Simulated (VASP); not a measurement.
# Si2Sn (I4/mcm) in VASP: single point with PBE

Aim: the single point of Si2Sn with PBE.

All numbers are computed with VASP 6.6.1; they aren't measurements. Logs are shortened: lines on timing, memory, paths and dates and some standing lists are left out, and cuts for length are marked.

## Step 1: The cell of the first run

It takes space group I4/mcm (No. 140, tetragonal). The conventional cell has a = 6.465 Å, b = 6.465 Å, c = 6.173 Å, α = 90.00°, β = 90.00°, γ = 90.00°. Si (site symmetry m2m) has 1 Si at 2.36 Å and 4 Sn at 2.97 Å within 3.1 Å. Sn (site symmetry 422) has 8 Si at 2.97 Å and 2 Sn at 3.09 Å within 3.9 Å.

The cell was generated, and may not be a known phase.

## Step 2: Single point, PBE

The input, INCAR:

```
SYSTEM = Si2Sn
ALGO = Normal ; EDIFF = 1E-6
ENCUT = 500 ; GGA = PE
GGA_COMPAT = .False. ; ISIF = 2
ISMEAR = 0 ; LASPH = .True.
LCHARG = .False. ; LREAL = .False.
LWAVE = .False. ; NBANDS = 31
NELM = 120 ; PREC = Accurate
SIGMA = 0.2
```

The input, KPOINTS:

```
k-points
0
Gamma
  4 4 4
  0 0 0
```

The input, POSCAR:

```
Si2Sn
1.0
   -3.2322780429      3.2322780429      3.0862975939
    3.2322780429     -3.2322780429      3.0862975939
    3.2322780429      3.2322780429     -3.0862975939
Si Sn
4 2
Direct
    0.6291220029      0.8708779971      0.5000000000
    0.8708779971      0.3708779971      0.2417559942
    0.3708779971      0.1291220029      0.5000000000
    0.1291220029      0.6291220029      0.7582440058
    0.2500000000      0.2500000000      0.0000000000
    0.7500000000      0.7500000000      0.0000000000
```

Potentials or basis: VASP PAW PBE potentials, release 64 (Si, Sn_d).

Command:

```sh
$ cat potpaw_PBE.64/Si/POTCAR potpaw_PBE.64/Sn_d/POTCAR > POTCAR
$ mpirun -np 1 vasp_std > vasp.out
```

OUTCAR:

```text
SYSTEM = Si2Sn
   EDIFF = 1E-6
   ENCUT = 500
   GGA = PE
   ISIF = 2
   ISMEAR = 0
   LASPH = .True.
   LREAL = .False.
   NELM = 120
   PREC = Accurate

 ion  position               nearest neighbor table
   1  0.629  0.871  0.500-   3 2.36   5 2.97   6 2.97   6 2.97   5 2.97
   2  0.871  0.371  0.242-   4 2.36   5 2.97   6 2.97   6 2.97   5 2.97
   3  0.371  0.129  0.500-   1 2.36   6 2.97   5 2.97   5 2.97   6 2.97
   4  0.129  0.629  0.758-   2 2.36   6 2.97   5 2.97   5 2.97   6 2.97
   5  0.250  0.250  0.000-   2 2.97   4 2.97   2 2.97   4 2.97   1 2.97   3 2.97   3 2.97   1 2.97
                             6 3.09   6 3.09
   6  0.750  0.750  0.000-   2 2.97   4 2.97   2 2.97   4 2.97   1 2.97   1 2.97   3 2.97   3 2.97
                             5 3.09   5 3.09

  LATTYP: Found a body centered tetragonal cell.
 ALAT       =     6.4645560858
 C/A-ratio  =     0.9548366672

  Lattice vectors:

 A1 = (  -3.2322780429,   3.2322780429,   3.0862975939)
 A2 = (   3.2322780429,  -3.2322780429,   3.0862975939)
 A3 = (   3.2322780429,   3.2322780429,  -3.0862975939)

Analysis of symmetry for initial positions (statically):
=====================================================================
 Subroutine PRICEL returns:
 Original cell was already a primitive cell.

 Routine SETGRP: Setting up the symmetry group for a
 body centered tetragonal supercell.

 Subroutine GETGRP returns: Found 16 space group operations
 (whereof  8 operations were pure point group operations)
 out of a pool of 16 trial point group operations.

The static configuration has the point symmetry C_4h.
 The point group associated with its full space group is D_4h.

Analysis of symmetry for dynamics (positions and initial velocities):
=====================================================================
 Subroutine PRICEL returns:
 Original cell was already a primitive cell.

 Routine SETGRP: Setting up the symmetry group for a
 body centered tetragonal supercell.

 Subroutine GETGRP returns: Found 16 space group operations
 (whereof  8 operations were pure point group operations)
 out of a pool of 16 trial point group operations.

The dynamic configuration has the point symmetry C_4h.
 The point group associated with its full space group is D_4h.

 Subroutine INISYM returns: Found 16 space group operations
 (whereof  8 operations are pure point group operations),
 and found     1 'primitive' translations

----------------------------------------------------------------------------------------

                                     Primitive cell

  volume of cell :     128.9779

  direct lattice vectors                    reciprocal lattice vectors
    -3.232278043  3.232278043  3.086297594     0.000000000  0.154689663  0.162006412
     3.232278043 -3.232278043  3.086297594     0.154689663  0.000000000  0.162006412
     3.232278043  3.232278043 -3.086297594     0.154689663  0.154689663  0.000000000

  length of vectors
     5.515476002  5.515476002  5.515476002     0.223997699  0.223997699  0.218764219

  position of ions in fractional coordinates (direct lattice)
     0.629122003  0.870877997  0.500000000
     0.870877997  0.370877997  0.241755994
     0.370877997  0.129122003  0.500000000
     0.129122003  0.629122003  0.758244006
     0.250000000  0.250000000  0.000000000
     0.750000000  0.750000000  0.000000000

  ion indices of the primitive-cell ions
   primitive index   ion index
                 1           1
                 2           2
                 3           3
                 4           4
                 5           5
                 6           6

----------------------------------------------------------------------------------------

 KPOINTS: k-points

Automatic generation of k-mesh.
 Grid dimensions read from file:
 generate k-points for:    4    4    4

 Generating k-lattice:

  Cartesian coordinates                     Fractional coordinates (reciprocal lattice)
     0.000000000  0.038672416  0.040501603     0.250000000  0.000000000  0.000000000
     0.038672416  0.000000000  0.040501603     0.000000000  0.250000000  0.000000000
     0.038672416  0.038672416  0.000000000     0.000000000  0.000000000  0.250000000

  Length of vectors
     0.055999425  0.055999425  0.054691055

  Shift w.r.t. Gamma in fractional coordinates (k-lattice)
     0.000000000  0.000000000  0.000000000

 Subroutine IBZKPT returns following result:
 ===========================================

 Found     13 irreducible k-points:

 Following reciprocal coordinates:
            Coordinates               Weight
  0.000000  0.000000  0.000000      1.000000
  0.250000 -0.000000  0.000000      8.000000
  0.500000 -0.000000  0.000000      4.000000
  0.250000  0.250000  0.000000      8.000000
  0.500000  0.250000  0.000000     16.000000
 -0.250000  0.250000  0.000000      4.000000
  0.500000  0.500000  0.000000      2.000000
  0.250000  0.250000  0.250000      2.000000
 -0.250000  0.250000  0.250000      4.000000
  0.500000  0.500000  0.250000      4.000000
 -0.250000  0.500000  0.250000      8.000000
 -0.250000 -0.250000  0.250000      2.000000
  0.500000  0.500000  0.500000      1.000000
   k-points           NKPTS =     13   k-points in BZ     NKDIM =     13   number of bands    NBANDS=     31
   number of dos      NEDOS =    301   number of ions     NIONS =      6
   total plane-waves  NPLWV =  64000
   dimension x,y,z NGX =    40 NGY =   40 NGZ =   40
   dimension x,y,z NGXF=    80 NGYF=   80 NGZF=   80
   ions per type =               4   2
   NGX,Y,Z   is equivalent  to a cutoff of  12.06, 12.06, 12.06 a.u.
   NGXF,Y,Z  is equivalent  to a cutoff of  24.11, 24.11, 24.11 a.u.
 SYSTEM =  Si2Sn
   PREC   = accura    normal or accurate (medium, high low for compatibility)
   ISTART =      0    job   : 0-new  1-cont  2-samecut
   ICHARG =      2    charge: 1-file 2-atom 10-const
   ISPIN  =      1    spin polarized calculation?
   LNONCOLLINEAR =      F non collinear calculations
   LSORBIT =      F    spin-orbit coupling
   LASPH  =      T    aspherical Exc in radial PAW
   ENCUT  =  500.0 eV  36.75 Ry    6.06 a.u.  10.06 10.06 10.06*2*pi/ulx,y,z
   NELM   =    120;   NELMIN=  2; NELMDL= -5     # of ELM steps
   EDIFF  = 0.1E-05   stopping-criterion for ELM
   LREAL  =      F    real-space projection
   EDIFFG = 0.1E-04   stopping-criterion for IOM
   NSW    =      0    number of steps for IOM
   IBRION =     -1    ionic relax: 0-MD 1-quasi-New 2-CG
   NFREE  =      0    steps in history (QN), initial steepest desc. (CG)
   ISIF   =      2    stress and relaxation
   ISYM   =      2    0-nonsym 1-usesym 2-fastsym
   POTIM  = 0.5000    time-step for ionic-motion
   TEBEG  =    0.0;   TEEND  =   0.0 temperature during run
   PSTRESS=    0.0 pullay stress
   NELECT =      44.0000    total number of electrons
   NUPDOWN=      -1.0000    fix difference up-down
   EMIN   =  10.00;   EMAX   =-10.00  energy-range for DOS
   EFERMI =   0.00;   METHOD = LEGACY
   ISMEAR =     0;   SIGMA  =   0.20  broadening in eV -4-tet -1-fermi 0-gaus
   EFERMI_NEDOS =   21; number of points for ismear=-14 and -15
   IALGO  =     38    algorithm
   IMIX   =      4    mixing-type and parameters
     AMIX     =   0.40;   BMIX     =  1.00
     AMIX_MAG =   1.60;   BMIX_MAG =  1.00
  volume/ion in A,a.u.               =      21.50       145.06
  Fermi-wavevector in a.u.,A,eV,Ry     =   1.143898  2.161654 17.803261  1.308503
  Thomas-Fermi vector in A             =   2.280592
   LORBIT       =      0    0 simple, 1 ext, 2 COOP (PROOUT), +10 PAW based schemes
   GGA     = PE    functional components
   LHFCALC =     F    Hartree Fock is set to
   AEXX    =    0.0000 exact exchange contribution
   IVDW    =     0    specifies the selected vdW correction
   LEPSILON=     F    determine dielectric tensor
   LRPA    =     F    only Hartree local field effects (RPA)
 non-spin polarized calculation
 Gauss-broadening in eV      SIGMA  =   0.20
  energy-cutoff  :      500.00
  volume of cell :      128.98
 maximum number of plane-waves:      3300
   NGX = 21   NGY = 21   NGZ = 21

 number of electron      44.0000004 magnetization

 Free energy of the ion-electron system (eV)
  ---------------------------------------------------
  ext. energy  EPLUGINS =         0.00000000
  ---------------------------------------------------
  free energy    TOTEN  =       -25.49492164 eV

  energy without entropy =      -25.43561756  energy(sigma->0) =      -25.46526960

 E-fermi :   7.3016     XC(G=0): -10.1938

 val. band max:        7.2698543119   @ k =  -0.2500   0.2500   0.0000
 cond. band min:       7.3557211664   @ k =  -0.2500   0.2500   0.0000
 fundamental gap:      0.0858668545
 Fermi energy:         7.3016411544

 k-point     1 :       0.0000    0.0000    0.0000
  band No.  band energies     occupation
      1     -14.3178      2.00000
      2     -14.1965      2.00000
      3     -14.1965      2.00000
      4     -14.0907      2.00000
      5     -14.0878      2.00000
      6     -14.0767      2.00000
[... 23 lines left out ...]
     30      14.0691      0.00000
     31      14.0729      0.00000

 k-point     2 :       0.2500   -0.0000    0.0000
  band No.  band energies     occupation
      1     -14.2702      2.00000
      2     -14.1774      2.00000
      3     -14.1773      2.00000
      4     -14.0865      2.00000
      5     -14.0864      2.00000
      6     -14.0853      2.00000
[... 23 lines left out ...]
     30      12.7278      0.00000
     31      12.9877      0.00000

 k-point     3 :       0.5000   -0.0000    0.0000
  band No.  band energies     occupation
      1     -14.1543      2.00000
      2     -14.1543      2.00000
      3     -14.1313      2.00000
      4     -14.1312      2.00000
      5     -14.1311      2.00000
      6     -14.1311      2.00000
[... 329 lines left out ...]
     30      12.3859      0.00000
     31      12.3859      0.00000

 k-point    13 :       0.5000    0.5000    0.5000
  band No.  band energies     occupation
      1     -14.3147      2.00000
      2     -14.1914      2.00000
      3     -14.1914      2.00000
      4     -14.0956      2.00000
      5     -14.0755      2.00000
      6     -14.0729      2.00000
[... 23 lines left out ...]
     30      12.2634      0.00000
     31      12.4441      0.00000

------------------------ aborting loop because EDIFF is reached ----------------------------------------

  FORCE on cell =-STRESS in cart. coord.  units (eV):
  Direction    XX          YY          ZZ          XY          YZ          ZX
  --------------------------------------------------------------------------------------
  -------------------------------------------------------------------------------------
  Total       -0.0696079     -0.0696079      0.0931169      0.0000000     -0.0000000      0.0000000
  in kB       -0.8646767     -0.8646767      1.1567082      0.0000000     -0.0000000      0.0000000
  external PRESSURE =      -0.1908817 kB  Pullay stress =       0.0000000 kB

 VOLUME and BASIS-vectors are now :
 -----------------------------------------------------------------------------
  energy-cutoff  :      500.00
  volume of cell :      128.98
      direct lattice vectors                 reciprocal lattice vectors
    -3.232278043  3.232278043  3.086297594     0.000000000  0.154689663  0.162006412
     3.232278043 -3.232278043  3.086297594     0.154689663  0.000000000  0.162006412
     3.232278043  3.232278043 -3.086297594     0.154689663  0.154689663  0.000000000

 POSITION                                       TOTAL-FORCE (eV/Angst)
 -----------------------------------------------------------------------------------
      2.39756      0.83472      3.08630         0.008625     -0.008625     -0.000000
     -0.83472      2.39756      3.08630         0.008625      0.008625      0.000000
      0.83472      2.39756      0.00000        -0.008625      0.008625     -0.000000
      4.06699      0.83472     -0.00000        -0.008625     -0.008625     -0.000000
      0.00000      0.00000      1.54315        -0.000000     -0.000000     -0.000000
      0.00000      0.00000      4.62945        -0.000000     -0.000000     -0.000000
 -----------------------------------------------------------------------------------
    total drift:                               -0.000000     -0.000000      0.000000

  FREE ENERGIE OF THE ION-ELECTRON SYSTEM (eV)
  ---------------------------------------------------
  free  energy   TOTEN  =       -25.4949216410 eV

  energy  without entropy=      -25.4356175561  energy(sigma->0) =      -25.46526960
```

It took 46 s on 1 thread of Intel Xeon 8481C, shared host; peak memory 0.25 GiB.

What came out:

* Free energy: -25.4949 eV
* Pressure: 0.0 GPa
* Largest force: 0.012 eV/Å
* Band gap on the k mesh: zero (bands 22 and 23 overlap by 3.39 eV)

Forces in eV/Å, atoms in the order of the input:
```
Si   0.009 -0.009  0.000
Si   0.009  0.009  0.000
Si  -0.009  0.009  0.000
Si  -0.009 -0.009  0.000
Sn   0.000  0.000  0.000
Sn   0.000  0.000  0.000
```

Caveat: spin-orbit coupling is left out, which moves the levels of the heavy elements.

The gap in the log of VASP goes by the Fermi energy; the results here count the filled bands.